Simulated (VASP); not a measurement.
Ge2Rh:

```xyz
3
Lattice="3.6455 0.0000 0.0000 -1.8228 3.1571 0.0000 0.0000 0.0000 3.9362" Properties=species:S:1:pos:R:3 pbc="T T T"
Ge    0.0000    2.1048    1.9681
Ge    1.8228    1.0524    1.9681
Rh    0.0000    0.0000    0.0000
```

| Item | Value |
| --- | --- |
| Program | VASP 6.6.1 |
| Task | relaxation of cell and atoms |
| Functional | PBE |
| Potentials or basis | VASP PAW PBE potentials, release 64 (Ge_d, Rh_pv) |
| Cutoff | 500 eV |
| k mesh | 6 × 6 × 4 |
| Occupations | gaussian, width 0.1 eV |
| Spin | no spin polarisation |

At the start: pressure 37.8 GPa; volume 15.10 Å³/atom.

**Question.** Where does the relaxation end?

**Answer.** Over 11 steps the energy falls by 997.3 meV/atom and the volume is 16.19 Å³/atom (+7.2 %); space group P6/mmm (No. 191, to 0.1 Å) before and after.

Step by step:
| step | energy change (eV) | largest force (eV/Å) | pressure (GPa) | volume (Å³) |
| --- | --- | --- | --- | --- |
| 1 | 0.0000 | 0.0000 | 37.77 | 45.30 |
| 2 | -1.0034 | 0.0000 | -13.71 | 71.77 |
| 3 | -1.6567 | 0.0000 | -4.71 | 58.31 |
| 4 | -2.0410 | 0.0000 | -3.91 | 55.44 |
| 5 | -2.8750 | 0.0000 | 8.82 | 45.51 |
| 6 | -2.9780 | 0.0000 | 2.36 | 47.87 |
| 7 | -2.9813 | 0.0000 | 3.01 | 47.49 |
| 8 | -2.9818 | 0.0000 | 2.72 | 47.62 |
| 9 | -2.9878 | 0.0000 | -0.47 | 48.74 |
| 10 | -2.9906 | 0.0000 | 0.64 | 48.32 |
| 11 | -2.9918 | 0.0000 | 0.06 | 48.57 |

Final structure:
```xyz
3
Lattice="4.5733 0.0000 0.0000 -2.2866 3.9606 0.0000 0.0000 0.0000 2.6818" Properties=species:S:1:pos:R:3 pbc="T T T"
Ge    0.0000    2.6404    1.3409
Ge    2.2866    1.3202    1.3409
Rh    0.0000    0.0000    0.0000
```

Caveat: the k points lie up to 0.59 Å⁻¹ apart in the final cell, too coarse for converged energies and pressures of a metal; a cell axis changed by over 15 % at a fixed basis, so the end point is rough; an odd number of electrons without spin polarisation forces a metal; a magnetic or distorted state may lie lower.

Cost: the PBE cell relaxation behind this (3 atoms in its input) needed 4.9 min of wall time on one MPI rank of Intel Xeon 8481C. Launch command: `mpirun -np 1 vasp_std > vasp.out`. The host was shared with other jobs, which can slow a run.
